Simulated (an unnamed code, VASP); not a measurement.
**One calculation of PtS2, two programs**

File INCAR:

```
PREC     = Accurate       # precision mode
ENCUT    = 400            # plane-wave cutoff, eV
EDIFF    = 1E-6           # SCF threshold, eV
ISMEAR   = 0              # smearing method
SIGMA    = 0.04           # smearing width, eV
LREAL    = False          # projectors in reciprocal space
LASPH    = True           # aspherical terms in the spheres
NELM     = 120            # most SCF steps
ALGO     = Normal         # electronic algorithm
ISIF     = 2              # what is computed and relaxed
LWAVE    = False          # write WAVECAR
LCHARG   = False          # write CHGCAR
LDIPOL   = True         
IDIPOL   = 3            
DIPOL    = 0.5 0.5 0.636
GGA      = PS             # functional
IVDW     = 13             # dispersion correction
NBANDS   = 18             # bands
GGA_COMPAT= False        
NELMDL   = -8
```

The input KPOINTS:

```
Automatic mesh
0
Gamma
  12 12 1
```

File POSCAR:

```
PtS2
1.0
    3.4622446815      0.0000000000      0.0000000000
   -1.7311223407      2.9983918483      0.0000000000
    0.0000000000      0.0000000000     24.2800000000
S Pt
2 1
Direct
    0.3333333333      0.6666666667      0.5836350603
    0.0000000000      0.0000000000      0.6874125594
    0.6666666667      0.3333333333      0.6354688648
```

Input for the unnamed code:

```yaml
crystal:
  lattice:
    - [3.4622446815, 0.0, 0.0]
    - [-1.7311223407, 2.9983918483, 0.0]
    - [0.0, 0.0, 24.28]
  atoms:
    - { symbol: S, position: [0.3333333333, 0.6666666667, 0.5836350603] }
    - { symbol: Pt, position: [0.6666666667, 0.3333333333, 0.6354688648] }
    - { symbol: S, position: [0.0, 0.0, 0.6874125594] }
basis:
  ecutwfc: 420
kpoints:
  mp_grid: { grid: [12, 12, 1] }
hamiltonian:
  xc: pbesol
  dispersion: d4
  pseudopotentials: { kind: paw, paw: { folder: soft_1 } }
scf:
  occupations: { method: gaussian, width: 0.04 }
  n_extra_bands: 7
  max_iter: 160
output:
  forces: true
  eigenvalues: true
  write_density: true
  write_potential: true
  elf: true
  volumetric_format: npy
efield:
  axis: 3
  dipole_correction: true
```

Alike in both runs: task single point; functional PBEsol; dispersion D4; k mesh 12 × 12 × 1; occupations gaussian, width 0.04 eV; no spin polarisation.

|  | VASP | unnamed code |
| --- | --- | --- |
| version | VASP 6.6.1 | unnamed code |
| potentials or method | VASP PAW PBE potentials, release 64 (S, Pt), cutoff 400 eV | scalar-relativistic, plane waves, PAW |
| valence electrons in the cell | 22 | 30 |

|  | VASP | unnamed code | unnamed code less VASP |
| --- | --- | --- | --- |
| gap on the k mesh at the Fermi level (eV) | 1.86 | 1.85 | -0.003 |
| least direct gap on the mesh (eV) | 2.05 | 2.04 | -0.009 |
| rms of the force components (eV/Å) | 0.025 | 0.014 | -0.0108 |

VASP's potentials were made for PBE, not for PBEsol, and the unnamed code warns of the same on its side. VASP's potentials hold 22 valence electrons a cell and the unnamed code's 30, so a difference there can come from the potentials and not from the codes. The unnamed code's warnings: xc potential rough in thin density.

Spin-orbit coupling is off throughout.

How long it took:

|  | unnamed code | VASP |
| --- | --- | --- |
| wall time | 7 s | not given |
| run on | 2 threads | 1 core |
| processor | Arm Neoverse V2 | Intel Xeon 6975P-C |
| launch command | `dft run input.yaml --threads 2 --pin off --max-ram 5120MiB --backend cpu --events-out ev --progress --plain --runs-dir out` | `mpirun -np 1 vasp_std > vasp.out` |

Each run was timed once on a shared host, so it is rough. A time includes anything else that the run computed. The unnamed code was a development build. These times show the scale of the cost.
